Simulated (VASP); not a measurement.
# Cs (Im-3m) in VASP: a series of runs

Runs on Cs. Level: PBE. Tasks: single point.

Program: VASP 6.6.1. These are calculated values, not measurements. Logs are shortened: lines on timing, memory, paths and dates and some standing lists are left out, and cuts for length are marked.

### 1 The cell of the first run

Symmetry: Im-3m, No. 229, cubic system. The conventional cell has a = 6.154 Å, b = 6.154 Å, c = 6.154 Å, α = 90.00°, β = 90.00°, γ = 90.00°.

### 2 Single point, PBE

The input, INCAR:

```
PREC = Accurate ; ENCUT = 520
EDIFF = 1E-6 ; ISMEAR = -1
SIGMA = 0.08 ; LREAL = False
LASPH = True ; NELM = 80
ALGO = Normal ; ISIF = 2
LWAVE = False ; LCHARG = False
GGA = PE ; NBANDS = 16
```

The input, KPOINTS:

```
regular mesh
0
Gamma
  7 7 5
```

The input, POSCAR:

```
Cs
1.0
   -3.0771560441      3.0771560441      3.0771560441
    3.0771560441     -3.0771560441      3.0771560441
    6.1543120882      6.1543120882      0.0000000000
Cs
2
Direct
    0.0000000000      0.0000000000      0.0000000000
    0.5000000000      0.5000000000      0.5000000000
```

Potentials or basis: VASP PAW PBE potentials, release 64 (Cs_sv).

Command:

```sh
$ cat potpaw_PBE.64/Cs_sv/POTCAR > POTCAR
$ mpirun -np 1 vasp_std > vasp.out
```

OUTCAR:

```text
PREC = Accurate
   ENCUT = 520
   EDIFF = 1E-6
   ISMEAR = -1
   LREAL = False
   LASPH = True
   NELM = 80
   ISIF = 2
   GGA = PE

 ion  position               nearest neighbor table
   1  0.000  0.000  0.000-
   2  0.500  0.500  0.500-

  LATTYP: Found a base centered orthorhombic cell.
 ALAT       =     6.1543120882
 B/A-ratio  =     1.4142135624
 C/A-ratio  =     1.4142135624

  Lattice vectors:

 A1 = (  -3.0771560441,   3.0771560441,   3.0771560441)
 A2 = (   3.0771560441,  -3.0771560441,   3.0771560441)
 A3 = (   6.1543120882,   6.1543120882,   0.0000000000)

Analysis of symmetry for initial positions (statically):
=====================================================================
 Subroutine PRICEL returns following result:

  LATTYP: Found a body centered cubic cell.
 ALAT       =     6.1543120882

  Lattice vectors:

 A1 = (  -3.0771560441,   3.0771560441,  -3.0771560441)
 A2 = (  -3.0771560441,  -3.0771560441,   3.0771560441)
 A3 = (   3.0771560441,   3.0771560441,   3.0771560441)

   2 primitive cells build up your supercell.

 Routine SETGRP: Setting up the symmetry group for a
 base centered orthorhombic supercell.

 Subroutine GETGRP returns: Found  8 space group operations
 (whereof  8 operations were pure point group operations)
 out of a pool of  8 trial point group operations.

The static configuration has the point symmetry D_2h.

Analysis of symmetry for dynamics (positions and initial velocities):
=====================================================================
 Subroutine PRICEL returns following result:

  LATTYP: Found a body centered cubic cell.
 ALAT       =     6.1543120882

  Lattice vectors:

 A1 = (  -3.0771560441,   3.0771560441,  -3.0771560441)
 A2 = (  -3.0771560441,  -3.0771560441,   3.0771560441)
 A3 = (   3.0771560441,   3.0771560441,   3.0771560441)

   2 primitive cells build up your supercell.

 Routine SETGRP: Setting up the symmetry group for a
 base centered orthorhombic supercell.

 Subroutine GETGRP returns: Found  8 space group operations
 (whereof  8 operations were pure point group operations)
 out of a pool of  8 trial point group operations.

The dynamic configuration has the point symmetry D_2h.

 Subroutine INISYM returns: Found  8 space group operations
 (whereof  8 operations are pure point group operations),
 and found     2 'primitive' translations

----------------------------------------------------------------------------------------

                                     Primitive cell

  volume of cell :     116.5490

  direct lattice vectors                    reciprocal lattice vectors
    -3.077156044  3.077156044 -3.077156044    -0.162487697  0.162487697  0.000000000
    -3.077156044 -3.077156044  3.077156044    -0.162487697  0.000000000  0.162487697
     3.077156044  3.077156044  3.077156044     0.000000000  0.162487697  0.162487697

  length of vectors
     5.329790611  5.329790611  5.329790611     0.229792305  0.229792305  0.229792305

  position of ions in fractional coordinates (direct lattice)
     0.000000000  0.000000000  0.000000000

  ion indices of the primitive-cell ions
   primitive index   ion index
                 1           1

----------------------------------------------------------------------------------------

 KPOINTS: regular mesh

Automatic generation of k-mesh.
 Grid dimensions read from file:
 generate k-points for:    7    7    5

 Generating k-lattice:

  Cartesian coordinates                     Fractional coordinates (reciprocal lattice)
    -0.011606264  0.011606264  0.023212528     0.142857143  0.000000000  0.000000000
     0.011606264 -0.011606264  0.023212528     0.000000000  0.142857143  0.000000000
     0.016248770  0.016248770  0.000000000     0.000000000  0.000000000  0.200000000

  Length of vectors
     0.028429425  0.028429425  0.022979231

  Shift w.r.t. Gamma in fractional coordinates (k-lattice)
     0.000000000  0.000000000  0.000000000

 Subroutine IBZKPT returns following result:
 ===========================================

 Found     48 irreducible k-points:

 Following reciprocal coordinates:
            Coordinates               Weight
  0.000000  0.000000  0.000000      1.000000
  0.142857  0.000000  0.000000      4.000000
  0.285714  0.000000  0.000000      4.000000
  0.428571  0.000000  0.000000      4.000000
  0.142857  0.142857  0.000000      2.000000
  0.285714  0.142857  0.000000      4.000000
[... 16 lines left out ...]
  0.428571  0.142857  0.200000      8.000000
 -0.428571  0.142857  0.200000      8.000000
 [... further k-points ...]
   k-points           NKPTS =     48   k-points in BZ     NKDIM =     48   number of bands    NBANDS=     16
   number of dos      NEDOS =    301   number of ions     NIONS =      2
   total plane-waves  NPLWV = 112000
   dimension x,y,z NGX =    40 NGY =   40 NGZ =   70
   dimension x,y,z NGXF=    80 NGYF=   80 NGZF=  140
   ions per type =               2
   NGX,Y,Z   is equivalent  to a cutoff of  12.48, 12.48, 13.37 a.u.
   NGXF,Y,Z  is equivalent  to a cutoff of  24.95, 24.95, 26.74 a.u.
 SYSTEM =  unknown system
   PREC   = accura    normal or accurate (medium, high low for compatibility)
   ISTART =      0    job   : 0-new  1-cont  2-samecut
   ICHARG =      2    charge: 1-file 2-atom 10-const
   ISPIN  =      1    spin polarized calculation?
   LNONCOLLINEAR =      F non collinear calculations
   LSORBIT =      F    spin-orbit coupling
   LASPH  =      T    aspherical Exc in radial PAW
   ENCUT  =  520.0 eV  38.22 Ry    6.18 a.u.   9.91  9.91 16.18*2*pi/ulx,y,z
   NELM   =     80;   NELMIN=  2; NELMDL= -5     # of ELM steps
   EDIFF  = 0.1E-05   stopping-criterion for ELM
   LREAL  =      F    real-space projection
[... 7 lines left out ...]
   TEBEG  =    0.0;   TEEND  =   0.0 temperature during run
   PSTRESS=    0.0 pullay stress
   NELECT =      18.0000    total number of electrons
   NUPDOWN=      -1.0000    fix difference up-down
   EMIN   =  10.00;   EMAX   =-10.00  energy-range for DOS
   EFERMI =   0.00;   METHOD = LEGACY
   ISMEAR =    -1;   SIGMA  =   0.08  broadening in eV -4-tet -1-fermi 0-gaus
   EFERMI_NEDOS =   21; number of points for ismear=-14 and -15
   IALGO  =     38    algorithm
   IMIX   =      4    mixing-type and parameters
     AMIX     =   0.40;   BMIX     =  1.00
     AMIX_MAG =   1.60;   BMIX_MAG =  1.00
  volume/ion in A,a.u.               =     116.55       786.51
  Fermi-wavevector in a.u.,A,eV,Ry     =   0.697139  1.317402  6.612473  0.486003
  Thomas-Fermi vector in A             =   1.780384
   LORBIT       =      0    0 simple, 1 ext, 2 COOP (PROOUT), +10 PAW based schemes
   GGA     = PE    functional components
   LHFCALC =     F    Hartree Fock is set to
   AEXX    =    0.0000 exact exchange contribution
   IVDW    =     0    specifies the selected vdW correction
   LEPSILON=     F    determine dielectric tensor
   LRPA    =     F    only Hartree local field effects (RPA)
 non-spin polarized calculation
  energy-cutoff  :      520.00
  volume of cell :      233.10
 maximum number of plane-waves:      6320
   NGX = 19   NGY = 19   NGZ = 33

 number of electron      18.0000000 magnetization

 Free energy of the ion-electron system (eV)
  ---------------------------------------------------
  ext. energy  EPLUGINS =         0.00000000
  ---------------------------------------------------
  free energy    TOTEN  =        -1.73043257 eV

  energy without entropy =       -1.68043634  energy(sigma->0) =       -1.70543446

 E-fermi :   0.4177     XC(G=0):  -5.3735

 val. band max:        0.4132445754   @ k =   0.4286   0.1429   0.0000
 cond. band min:       0.4251780800   @ k =   0.2857   0.1429   0.4000
 fundamental gap:      0.0119335045
 Fermi energy:         0.4176727101

 k-point     1 :       0.0000    0.0000    0.0000
  band No.  band energies     occupation
      1     -23.4445      2.00000
      2     -23.4382      2.00000
      3     -10.3205      2.00000
      4     -10.2330      2.00000
      5     -10.1898      2.00000
      6     -10.1897      2.00000
[... 8 lines left out ...]
     15       2.9057      0.00000
     16       3.5862      0.00000

 k-point     2 :       0.1429    0.0000    0.0000
  band No.  band energies     occupation
      1     -23.4436      2.00000
      2     -23.4379      2.00000
      3     -10.3121      2.00000
      4     -10.2411      2.00000
      5     -10.2091      2.00000
      6     -10.1983      2.00000
[... 8 lines left out ...]
     15       3.0741      0.00000
     16       3.4361      0.00000

 k-point     3 :       0.2857    0.0000    0.0000
  band No.  band energies     occupation
      1     -23.4414      2.00000
      2     -23.4375      2.00000
      3     -10.2896      2.00000
      4     -10.2693      2.00000
      5     -10.2531      2.00000
      6     -10.2078      2.00000
[... 8 lines left out ...]
     15       3.4130      0.00000
     16       3.5475      0.00000

 k-point     4 :       0.4286    0.0000    0.0000
  band No.  band energies     occupation
      1     -23.4391      2.00000
      2     -23.4377      2.00000
      3     -10.2945      2.00000
      4     -10.2895      2.00000
      5     -10.2597      2.00000
      6     -10.2305      2.00000
[... 8 lines left out ...]
     15       3.5275      0.00000
     16       3.6867      0.00000

 k-point     5 :       0.1429    0.1429    0.0000
  band No.  band energies     occupation
      1     -23.4422      2.00000
      2     -23.4380      2.00000
      3     -10.2952      2.00000
      4     -10.2457      2.00000
      5     -10.2206      2.00000
      6     -10.2137      2.00000
[... 8 lines left out ...]
     15       2.8161      0.00000
     16       3.1548      0.00000

 k-point     6 :       0.2857    0.1429    0.0000
  band No.  band energies     occupation
      1     -23.4397      2.00000
      2     -23.4379      2.00000
      3     -10.2675      2.00000
      4     -10.2673      2.00000
      5     -10.2590      2.00000
      6     -10.2258      2.00000
[... 8 lines left out ...]
     15       2.8247      0.00000
     16       3.0500      0.00000

 k-point     7 :       0.4286    0.1429    0.0000
  band No.  band energies     occupation
      1     -23.4383      2.00000
      2     -23.4374      2.00000
      3     -10.2913      2.00000
      4     -10.2908      2.00000
      5     -10.2500      2.00000
      6     -10.2368      2.00000
[... 8 lines left out ...]
     15       3.0715      0.00000
     16       3.5305      0.00000

 k-point     8 :      -0.4286    0.1429    0.0000
  band No.  band energies     occupation
      1     -23.4396      2.00000
      2     -23.4363      2.00000
      3     -10.2918      2.00000
      4     -10.2861      2.00000
      5     -10.2767      2.00000
      6     -10.2186      2.00000
[... 8 lines left out ...]
     15       3.4400      0.00000
     16       3.6245      0.00000

 k-point     9 :      -0.2857    0.1429    0.0000
  band No.  band energies     occupation
      1     -23.4416      2.00000
      2     -23.4365      2.00000
      3     -10.3001      2.00000
      4     -10.2651      2.00000
      5     -10.2519      2.00000
      6     -10.2180      2.00000
[... 8 lines left out ...]
     15       3.1374      0.00000
     16       3.5466      0.00000
[... 172 lines left out ...]
 k-point    19 :       0.2857    0.0000    0.2000
  band No.  band energies     occupation
      1     -23.4410      2.00000
      2     -23.4379      2.00000
      3     -10.2968      2.00000
      4     -10.2626      2.00000
      5     -10.2532      2.00000
      6     -10.2135      2.00000
[... 8 lines left out ...]
     15       3.5639      0.00000
     16       3.6680      0.00000

 k-point    20 :       0.4286    0.0000    0.2000
  band No.  band energies     occupation
      1     -23.4389      2.00000
      2     -23.4378      2.00000
      3     -10.3061      2.00000
      4     -10.2987      2.00000
      5     -10.2476      2.00000
      6     -10.2299      2.00000
[... 8 lines left out ...]
     15       3.4458      0.00000
     16       3.5451      0.00000

 k-point    21 :       0.1429    0.1429    0.2000
  band No.  band energies     occupation
      1     -23.4418      2.00000
      2     -23.4384      2.00000
      3     -10.2955      2.00000
      4     -10.2410      2.00000
      5     -10.2346      2.00000
      6     -10.2130      2.00000
[... 8 lines left out ...]
     15       3.2180      0.00000
     16       3.3815      0.00000

 k-point    22 :       0.2857    0.1429    0.2000
  band No.  band energies     occupation
      1     -23.4395      2.00000
      2     -23.4380      2.00000
      3     -10.2894      2.00000
      4     -10.2736      2.00000
      5     -10.2455      2.00000
      6     -10.2259      2.00000
[... 8 lines left out ...]
     15       3.0178      0.00000
     16       3.3475      0.00000

 k-point    23 :       0.4286    0.1429    0.2000
  band No.  band energies     occupation
      1     -23.4382      2.00000
      2     -23.4375      2.00000
      3     -10.3016      2.00000
      4     -10.2990      2.00000
      5     -10.2428      2.00000
      6     -10.2411      2.00000
[... 8 lines left out ...]
     15       2.8831      0.00000
     16       3.5870      0.00000

 k-point    24 :      -0.4286    0.1429    0.2000
  band No.  band energies     occupation
      1     -23.4393      2.00000
      2     -23.4366      2.00000
      3     -10.3035      2.00000
      4     -10.2905      2.00000
      5     -10.2589      2.00000
      6     -10.2253      2.00000
[... 8 lines left out ...]
     15       3.0063      0.00000
     16       3.6867      0.00000

 [... further k-points ...]

------------------------ aborting loop because EDIFF is reached ----------------------------------------

  FORCE on cell =-STRESS in cart. coord.  units (eV):
  Direction    XX          YY          ZZ          XY          YZ          ZX
  --------------------------------------------------------------------------------------
  -------------------------------------------------------------------------------------
  Total       -0.0087584     -0.0087584     -0.0122742      0.0025230     -0.0000000      0.0000000
  in kB       -0.0602001     -0.0602001     -0.0843652      0.0173416     -0.0000000      0.0000000
  external PRESSURE =      -0.0682551 kB  Pullay stress =       0.0000000 kB

 VOLUME and BASIS-vectors are now :
 -----------------------------------------------------------------------------
  energy-cutoff  :      520.00
  volume of cell :      233.10
      direct lattice vectors                 reciprocal lattice vectors
    -3.077156044  3.077156044  3.077156044    -0.081243849  0.081243849  0.162487697
     3.077156044 -3.077156044  3.077156044     0.081243849 -0.081243849  0.162487697
     6.154312088  6.154312088  0.000000000     0.081243849  0.081243849  0.000000000

 POSITION                                       TOTAL-FORCE (eV/Angst)
 -----------------------------------------------------------------------------------
      0.00000      0.00000      0.00000         0.000000     -0.000000      0.000000
      3.07716      3.07716      3.07716        -0.000000      0.000000     -0.000000
 -----------------------------------------------------------------------------------
    total drift:                               -0.000000     -0.000000      0.000000

  FREE ENERGIE OF THE ION-ELECTRON SYSTEM (eV)
  ---------------------------------------------------
  free  energy   TOTEN  =        -1.7304325742 eV

  energy  without entropy=       -1.6804363448  energy(sigma->0) =       -1.70543446
```

It took 2.4 min on 1 thread of Intel Xeon 6975P-C (Granite Rapids), shared host; peak memory 0.39 GiB.

Results:

| Item | Value |
| --- | --- |
| Free energy | -1.7304 eV |
| Pressure | 0.0 GPa |
| Band gap on the k mesh | zero (bands 9 and 10 overlap by 1.33 eV) |

Levels at points of the mesh, in eV from the Fermi level:
| k point | band 5 | band 6 | band 7 | band 8 | band 9 | band 10 | band 11 | band 12 | band 13 | band 14 |
| --- | --- | --- | --- | --- | --- | --- | --- | --- | --- | --- |
| (0.00, 0.00, 0.00) | -10.61 | -10.61 | -10.61 | -10.61 | -1.66 | 0.04 | 0.86 | 1.65 | 2.49 | 2.49 |

Caveat: spin-orbit coupling is left out, which moves the levels of the heavy elements.

### 3 Single point, PBE

The input, INCAR:

```
SYSTEM = Cs
PREC = Accurate
ENCUT = 520
EDIFF = 1E-7
ISMEAR = -1
SIGMA = 0.08
LREAL = .FALSE.
LASPH = .TRUE.
NELM = 60
ALGO = Normal
ISIF = 2
LWAVE = .FALSE.
LCHARG = .FALSE.
GGA = PE
NBANDS = 16
```

The input, KPOINTS:

```
Automatic mesh
0
G
  7 7 5
  0 0 0
```

POSCAR is that of step 2.

Potentials or basis: VASP PAW PBE potentials, release 64 (Cs_sv).

Command:

```sh
$ cat potpaw_PBE.64/Cs_sv/POTCAR > POTCAR
$ mpirun -np 1 vasp_std > vasp.out
```

Run time: 3.1 min. Hardware: 1 thread of Intel Xeon 6975P-C (Granite Rapids), shared host; peak memory 0.39 GiB.

Results (log left out):

| Property | Result |
| --- | --- |
| Free energy | -1.7304 eV |
| Pressure | 0.0 GPa |
| Band gap on the k mesh | zero (bands 9 and 10 overlap by 1.33 eV) |

Levels at points of the mesh, in eV from the Fermi level:
```csv
k point,band 6,band 7,band 8,band 9,band 10,band 11,band 12,band 13
"(0.00, 0.00, 0.00)",-10.61,-10.61,-10.61,-1.66,0.04,0.86,1.65,2.49
```

Caveat: spin-orbit coupling is left out, which moves the levels of the heavy elements.
